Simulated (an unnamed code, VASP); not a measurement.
# Cu in VASP and in the unnamed code

```xyz
2
Lattice="2.5305 0.0000 0.0000 -1.2653 2.1915 0.0000 0.0000 0.0000 4.1299" Properties=species:S:1:pos:R:3 pbc="T T T"
Cu    0.0000    1.4610    1.0325
Cu    1.2653    0.7305    3.0974
```

Alike in both runs: task single point; functional r2SCAN; k mesh 30 × 30 × 14; occupations gaussian, width 0.15 eV; no spin polarisation.

```csv
,VASP,unnamed code
version,VASP 6.6.1,unnamed code
potentials or method,"VASP PAW PBE potentials, release 64 (Cu)","scalar-relativistic, plane waves, PAW"
plane-wave cutoff (eV),520,500
valence electrons in the cell,22,38
```

|  | VASP | unnamed code | unnamed code less VASP |
| --- | --- | --- | --- |
| gap on the k mesh at the Fermi level (eV) | none | none | - |
| pressure (GPa) | 0.8 | 0.0 | -0.79 |
| traceless stress, the component that is largest in VASP (GPa) | 0.71 | 0.69 | -0.021 |

VASP's potentials were made for PBE, not for r2SCAN. A gap of «none» marks a metal or a gap that the smearing closes. VASP's potentials hold 22 valence electrons a cell and the unnamed code's 38, so a difference there can come from the potentials and not from the codes.

How long it took:

- unnamed code: 129 s of wall time on 1 thread of an Intel Xeon at 2.5 GHz (Skylake/Cascade Lake), started by `dft run input.yaml --threads 1 --pin off --max-ram 2560MiB --backend cpu --events-out ev --progress --plain --runs-dir out`.

Each time is that of a single run on a shared host, so it is rough. A time includes anything else that the run computed. The unnamed code was a development build.
